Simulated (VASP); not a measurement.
# GaSbH3 in VASP: a series of runs

Runs on GaSbH3. Level: PBE. Tasks: single point.

Program: VASP 6.6.1. These are calculated values, not measurements. Logs are shortened: lines on timing, memory, paths and dates and some standing lists are left out, and cuts for length are marked.

## (1) The cell of the first run

The cell holds a wire or tube with vacuum around it, 10 atoms: a = 14.000 Å, b = 15.900 Å, c = 4.394 Å, α = 90.00°, β = 90.00°, γ = 90.00°.

## (2) Single point, PBE

File INCAR:

```
PREC = Accurate
ENCUT = 520
EDIFF = 1E-6
ISMEAR = 0
SIGMA = 0.05
LREAL = F
LASPH = T
NELM = 60
ALGO = Normal
ISIF = 2
LWAVE = F
LCHARG = F
GGA = PE
NBANDS = 32
```

File KPOINTS:

```
regular mesh
0
Gamma
  1 1 12
```

File POSCAR:

```
GaSbH3
1.0
   14.0000000000      0.0000000000      0.0000000000
    0.0000000000     15.9000000000      0.0000000000
    0.0000000000      0.0000000000      4.3938492981
Ga Sb H
2 2 6
Direct
    0.5784615946      0.5463091597      0.0000000000
    0.4215384054      0.3509053463      0.5000000000
    0.5784615946      0.6440110665      0.5000000000
    0.4215384054      0.4486072530      0.0000000000
    0.6700258540      0.4893003596      0.0000000000
    0.4787323694      0.7061034539      0.5000000000
    0.6781908199      0.7061034539      0.5000000000
    0.5131026648      0.2938965461      0.5000000000
    0.3299741460      0.2938965461      0.5000000000
    0.3218091801      0.5106996404      0.0000000000
```

Potentials or basis: VASP PAW PBE potentials, release 64 (Ga_d, Sb, H).

Started as:

```console
$ cat potpaw_PBE.64/Ga_d/POTCAR potpaw_PBE.64/Sb/POTCAR potpaw_PBE.64/H/POTCAR > POTCAR
$ mpirun -np 1 vasp_std > vasp.out
```

OUTCAR:

```text
PREC = Accurate
   ENCUT = 520
   EDIFF = 1E-6
   ISMEAR = 0
   LREAL = F
   LASPH = T
   NELM = 60
   ISIF = 2
   GGA = PE

 ion  position               nearest neighbor table
   1  0.578  0.546  0.000-   5 1.57   4 2.69   3 2.69   3 2.69
   2  0.422  0.351  0.500-   8 1.57   9 1.57   4 2.69   4 2.69
   3  0.578  0.644  0.500-   6 1.71   7 1.71   1 2.69   1 2.69
   4  0.422  0.449  0.000-  10 1.71   1 2.69   2 2.69   2 2.69
   5  0.670  0.489  0.000-   1 1.57
   6  0.479  0.706  0.500-   3 1.71
   7  0.678  0.706  0.500-   3 1.71
   8  0.513  0.294  0.500-   2 1.57
   9  0.330  0.294  0.500-   2 1.57
  10  0.322  0.511  0.000-   4 1.71

  LATTYP: Found a simple orthorhombic cell.
 ALAT       =     4.3938492981
 B/A-ratio  =     3.1862722297
 C/A-ratio  =     3.6186948894

  Lattice vectors:

 A1 = (   0.0000000000,   0.0000000000,   4.3938492981)
 A2 = (  14.0000000000,   0.0000000000,   0.0000000000)
 A3 = (   0.0000000000,  15.9000000000,   0.0000000000)

Analysis of symmetry for initial positions (statically):
=====================================================================
 Subroutine PRICEL returns:
 Original cell was already a primitive cell.

 Routine SETGRP: Setting up the symmetry group for a
 simple orthorhombic supercell.

 Subroutine GETGRP returns: Found  2 space group operations
 (whereof  2 operations were pure point group operations)
 out of a pool of  8 trial point group operations.

The static configuration has the point symmetry C_1h.

Analysis of symmetry for dynamics (positions and initial velocities):
=====================================================================
 Subroutine PRICEL returns:
 Original cell was already a primitive cell.

 Routine SETGRP: Setting up the symmetry group for a
 simple orthorhombic supercell.

 Subroutine GETGRP returns: Found  2 space group operations
 (whereof  2 operations were pure point group operations)
 out of a pool of  8 trial point group operations.

The dynamic configuration has the point symmetry C_1h.

 Subroutine INISYM returns: Found  2 space group operations
 (whereof  2 operations are pure point group operations),
 and found     1 'primitive' translations

----------------------------------------------------------------------------------------

                                     Primitive cell

  volume of cell :     978.0709

  direct lattice vectors                    reciprocal lattice vectors
    14.000000000  0.000000000  0.000000000     0.071428571  0.000000000  0.000000000
     0.000000000 15.900000000  0.000000000     0.000000000  0.062893082  0.000000000
     0.000000000  0.000000000  4.393849298     0.000000000  0.000000000  0.227590874

  length of vectors
    14.000000000 15.900000000  4.393849298     0.071428571  0.062893082  0.227590874

  position of ions in fractional coordinates (direct lattice)
     0.578461595  0.546309160  0.000000000
     0.421538405  0.350905346  0.500000000
     0.578461595  0.644011066  0.500000000
     0.421538405  0.448607253  0.000000000
     0.670025854  0.489300360  0.000000000
     0.478732369  0.706103454  0.500000000
     0.678190820  0.706103454  0.500000000
     0.513102665  0.293896546  0.500000000
     0.329974146  0.293896546  0.500000000
     0.321809180  0.510699640  0.000000000

  ion indices of the primitive-cell ions
   primitive index   ion index
                 1           1
                 2           2
                 3           3
                 4           4
                 5           5
                 6           6
                 7           7
                 8           8
                 9           9
                10          10

----------------------------------------------------------------------------------------

 KPOINTS: regular mesh

Automatic generation of k-mesh.
 Grid dimensions read from file:
 generate k-points for:    1    1   12

 Generating k-lattice:

  Cartesian coordinates                     Fractional coordinates (reciprocal lattice)
     0.071428571  0.000000000  0.000000000     1.000000000  0.000000000  0.000000000
     0.000000000  0.062893082  0.000000000     0.000000000  1.000000000  0.000000000
     0.000000000  0.000000000  0.018965906     0.000000000  0.000000000  0.083333333

  Length of vectors
     0.071428571  0.062893082  0.018965906

  Shift w.r.t. Gamma in fractional coordinates (k-lattice)
     0.000000000  0.000000000  0.000000000

 Subroutine IBZKPT returns following result:
 ===========================================

 Found      7 irreducible k-points:

 Following reciprocal coordinates:
            Coordinates               Weight
  0.000000  0.000000  0.000000      1.000000
  0.000000  0.000000  0.083333      2.000000
  0.000000  0.000000  0.166667      2.000000
  0.000000  0.000000  0.250000      2.000000
  0.000000  0.000000  0.333333      2.000000
  0.000000  0.000000  0.416667      2.000000
  0.000000  0.000000  0.500000      1.000000
   k-points           NKPTS =      7   k-points in BZ     NKDIM =      7   number of bands    NBANDS=     32
   number of dos      NEDOS =    301   number of ions     NIONS =     10
   total plane-waves  NPLWV = 466560
   dimension x,y,z NGX =   108 NGY =  120 NGZ =   36
   dimension x,y,z NGXF=   216 NGYF=  240 NGZF=   72
   ions per type =               2   2   6
   NGX,Y,Z   is equivalent  to a cutoff of  12.82, 12.55, 13.62 a.u.
   NGXF,Y,Z  is equivalent  to a cutoff of  25.65, 25.09, 27.24 a.u.
 SYSTEM =  unknown system
   PREC   = accura    normal or accurate (medium, high low for compatibility)
   ISTART =      0    job   : 0-new  1-cont  2-samecut
   ICHARG =      2    charge: 1-file 2-atom 10-const
   ISPIN  =      1    spin polarized calculation?
   LNONCOLLINEAR =      F non collinear calculations
   LSORBIT =      F    spin-orbit coupling
   LASPH  =      T    aspherical Exc in radial PAW
   ENCUT  =  520.0 eV  38.22 Ry    6.18 a.u.  26.03 29.56  8.17*2*pi/ulx,y,z
   NELM   =     60;   NELMIN=  2; NELMDL= -5     # of ELM steps
   EDIFF  = 0.1E-05   stopping-criterion for ELM
   LREAL  =      F    real-space projection
   EDIFFG = 0.1E-04   stopping-criterion for IOM
   NSW    =      0    number of steps for IOM
   IBRION =     -1    ionic relax: 0-MD 1-quasi-New 2-CG
   NFREE  =      0    steps in history (QN), initial steepest desc. (CG)
   ISIF   =      2    stress and relaxation
   ISYM   =      2    0-nonsym 1-usesym 2-fastsym
   POTIM  = 0.5000    time-step for ionic-motion
   TEBEG  =    0.0;   TEEND  =   0.0 temperature during run
   PSTRESS=    0.0 pullay stress
   NELECT =      42.0000    total number of electrons
   NUPDOWN=      -1.0000    fix difference up-down
   EMIN   =  10.00;   EMAX   =-10.00  energy-range for DOS
   EFERMI =   0.00;   METHOD = LEGACY
   ISMEAR =     0;   SIGMA  =   0.05  broadening in eV -4-tet -1-fermi 0-gaus
   EFERMI_NEDOS =   21; number of points for ismear=-14 and -15
   IALGO  =     38    algorithm
   IMIX   =      4    mixing-type and parameters
     AMIX     =   0.40;   BMIX     =  1.00
     AMIX_MAG =   1.60;   BMIX_MAG =  1.00
  volume/ion in A,a.u.               =      97.81       660.03
  Fermi-wavevector in a.u.,A,eV,Ry     =   0.573281  1.083345  4.471575  0.328652
  Thomas-Fermi vector in A             =   1.614499
   LORBIT       =      0    0 simple, 1 ext, 2 COOP (PROOUT), +10 PAW based schemes
   GGA     = PE    functional components
   LHFCALC =     F    Hartree Fock is set to
   AEXX    =    0.0000 exact exchange contribution
   IVDW    =     0    specifies the selected vdW correction
   LEPSILON=     F    determine dielectric tensor
   LRPA    =     F    only Hartree local field effects (RPA)
 non-spin polarized calculation
 Gauss-broadening in eV      SIGMA  =   0.05
  energy-cutoff  :      520.00
  volume of cell :      978.07
 maximum number of plane-waves:     26372
 NGX is ok and might be reduce to   108

 number of electron      41.9999993 magnetization

 Free energy of the ion-electron system (eV)
  ---------------------------------------------------
  ext. energy  EPLUGINS =         0.00000000
  ---------------------------------------------------
  free energy    TOTEN  =       -32.38900481 eV

  energy without entropy =      -32.38900481  energy(sigma->0) =      -32.38900481

 E-fermi :  -3.6683     XC(G=0):  -2.0993

 val. band max:       -3.9148050540   @ k =   0.0000   0.0000   0.0000
 cond. band min:      -2.0679721289   @ k =   0.0000   0.0000   0.0000
 fundamental gap:      1.8468329251
 Fermi energy:        -3.6682871743

 k-point     1 :       0.0000    0.0000    0.0000
  band No.  band energies     occupation
      1     -18.4026      2.00000
      2     -18.3806      2.00000
      3     -18.3457      2.00000
      4     -18.2786      2.00000
      5     -18.2577      2.00000
      6     -17.2995      2.00000
[... 24 lines left out ...]
     31       1.0559      0.00000
     32       1.5643      0.00000

 k-point     2 :       0.0000    0.0000    0.0833
  band No.  band energies     occupation
      1     -18.4022      2.00000
      2     -18.3811      2.00000
      3     -18.3456      2.00000
      4     -18.2790      2.00000
      5     -18.2575      2.00000
      6     -17.2985      2.00000
[... 24 lines left out ...]
     31       1.0987      0.00000
     32       1.5850      0.00000
[... 138 lines left out ...]
     31       1.9971      0.00000
     32       2.1397      0.00000

 k-point     7 :       0.0000    0.0000    0.5000
  band No.  band energies     occupation
      1     -18.4048      2.00000
      2     -18.3796      2.00000
      3     -18.3445      2.00000
      4     -18.2845      2.00000
      5     -18.2556      2.00000
      6     -17.2768      2.00000
[... 24 lines left out ...]
     31       2.1692      0.00000
     32       2.3734      0.00000

------------------------ aborting loop because EDIFF is reached ----------------------------------------

  FORCE on cell =-STRESS in cart. coord.  units (eV):
  Direction    XX          YY          ZZ          XY          YZ          ZX
  --------------------------------------------------------------------------------------
  -------------------------------------------------------------------------------------
  Total       -0.6948525     -0.7023361      0.3335268     -0.1334566      0.0000000      0.0000000
  in kB       -1.1382374     -1.1504963      0.5463501     -0.2186152      0.0000000      0.0000000
  external PRESSURE =      -0.5807946 kB  Pullay stress =       0.0000000 kB

 VOLUME and BASIS-vectors are now :
 -----------------------------------------------------------------------------
  energy-cutoff  :      520.00
  volume of cell :      978.07
      direct lattice vectors                 reciprocal lattice vectors
    14.000000000  0.000000000  0.000000000     0.071428571  0.000000000  0.000000000
     0.000000000 15.900000000  0.000000000     0.000000000  0.062893082  0.000000000
     0.000000000  0.000000000  4.393849298     0.000000000  0.000000000  0.227590874

 POSITION                                       TOTAL-FORCE (eV/Angst)
 -----------------------------------------------------------------------------------
      8.09846      8.68632      0.00000        -0.377354     -0.223369      0.000000
      5.90154      5.57940      2.19692        -0.105344     -0.451978      0.000000
      8.09846     10.23978      2.19692         0.016272     -0.824457      0.000000
      5.90154      7.13286      0.00000         0.444980     -0.126552      0.000000
      9.38036      7.77988      0.00000        -0.008917      0.191185      0.000000
      6.70225     11.22704      2.19692         0.220641      0.292306      0.000000
      9.49467     11.22704      2.19692        -0.158598      0.394408      0.000000
      7.18344      4.67296      2.19692         0.211982      0.323626      0.000000
      4.61964      4.67296      2.19692        -0.216628      0.265929      0.000000
      4.50533      8.12012      0.00000        -0.027034      0.158901      0.000000
 -----------------------------------------------------------------------------------
    total drift:                                0.000397      0.000701      0.000007

  FREE ENERGIE OF THE ION-ELECTRON SYSTEM (eV)
  ---------------------------------------------------
  free  energy   TOTEN  =       -32.3890048066 eV

  energy  without entropy=      -32.3890048066  energy(sigma->0) =      -32.38900481
```

Run time: 3.6 min. Hardware: 1 thread of AMD EPYC 9R45 (Zen 5), shared host; peak memory 0.96 GiB.

Results:

| Quantity | Value |
| --- | --- |
| Free energy | -32.3890 eV |
| Largest force | 0.825 eV/Å |
| Band gap on the k mesh | 1.85 eV |

Forces on the atoms (eV/Å):
```
Ga  -0.377 -0.223  0.000
Ga  -0.105 -0.452  0.000
Sb   0.016 -0.824  0.000
Sb   0.445 -0.127  0.000
H   -0.009  0.191  0.000
H    0.221  0.292  0.000
H   -0.159  0.394  0.000
H    0.212  0.324  0.000
H   -0.217  0.266  0.000
H   -0.027  0.159  0.000
```

Levels at points of the mesh, in eV from the valence-band top:
```csv
k point,band 19,band 20,band 21,band 22,band 23,band 24
"(0.00, 0.00, 0.00)",-1.15,-0.93,0.00,1.85,2.57,3.10
"(0.00, 0.00, 0.50)",-1.56,-1.45,-1.34,2.75,2.80,3.40
```

Caveat: spin-orbit coupling is left out, which moves the levels of the heavy elements.

## (3) Single point, PBE

This run uses another cell than the first one.

File INCAR:

```
SYSTEM = GaSbH3
ALGO = Normal ; EDIFF = 1E-7
ENCUT = 520 ; GGA = PE
ISIF = 2 ; ISMEAR = 0
LASPH = .True. ; LCHARG = .False.
LREAL = .False. ; LWAVE = .False.
NBANDS = 32 ; NELM = 80
PREC = Accurate ; SIGMA = 0.05
```

File KPOINTS:

```
k-points
0
Gamma
  1 1 12
  0 0 0
```

File POSCAR:

```
GaSbH3
1.0
   14.0000000000      0.0000000000      0.0000000000
    0.0000000000     15.9000000000      0.0000000000
    0.0000000000      0.0000000000      4.4811229555
Ga Sb H
2 2 6
Direct
    0.5895362452      0.5389504275      0.0000000000
    0.4140933230      0.3477628505      0.5000000000
    0.5773696630      0.6326692707      0.5000000000
    0.4377476466      0.4414364639      0.0000000000
    0.6917654905      0.4993841489      0.0000000000
    0.4723552412      0.6871446210      0.5000000000
    0.6511516134      0.7186198112      0.5000000000
    0.5002934886      0.2853799660      0.5000000000
    0.3066401343      0.3211214862      0.5000000000
    0.3508821884      0.5173637795      0.0000000000
```

Potentials or basis: VASP PAW PBE potentials, release 64 (Ga_d, Sb, H).

Started as:

```console
$ cat potpaw_PBE.64/Ga_d/POTCAR potpaw_PBE.64/Sb/POTCAR potpaw_PBE.64/H/POTCAR > POTCAR
$ mpirun -np 1 vasp_std > vasp.out
```

It took 3.9 min on 1 thread of AMD EPYC 9R45 (Zen 5), shared host; peak memory 0.99 GiB.

It converged, with:

* Free energy: -32.6164 eV
* Largest force: 0.126 eV/Å
* Band gap on the k mesh: 1.96 eV

Forces in eV/Å, atoms in the order of the input:
```
Ga   0.028 -0.005  0.000
Ga  -0.003 -0.020  0.000
Sb   0.028 -0.123  0.000
Sb   0.066 -0.082  0.000
H   -0.017  0.008  0.000
H   -0.085  0.052  0.000
H    0.056  0.077  0.000
H   -0.014  0.009  0.000
H    0.017  0.007  0.000
H   -0.076  0.075  0.000
```

Levels at points of the mesh, in eV from the valence-band top:
```csv
k point,band 17,band 18,band 19,band 20,band 21,band 22,band 23,band 24,band 25,band 26
"(0.00, 0.00, 0.00)",-2.29,-1.69,-1.07,-0.93,0.00,1.96,2.66,3.54,3.84,4.10
"(0.00, 0.00, 0.50)",-2.96,-2.12,-1.80,-1.41,-1.23,3.11,3.15,3.53,4.02,4.76
```

Caveat: spin-orbit coupling is left out, which moves the levels of the heavy elements.
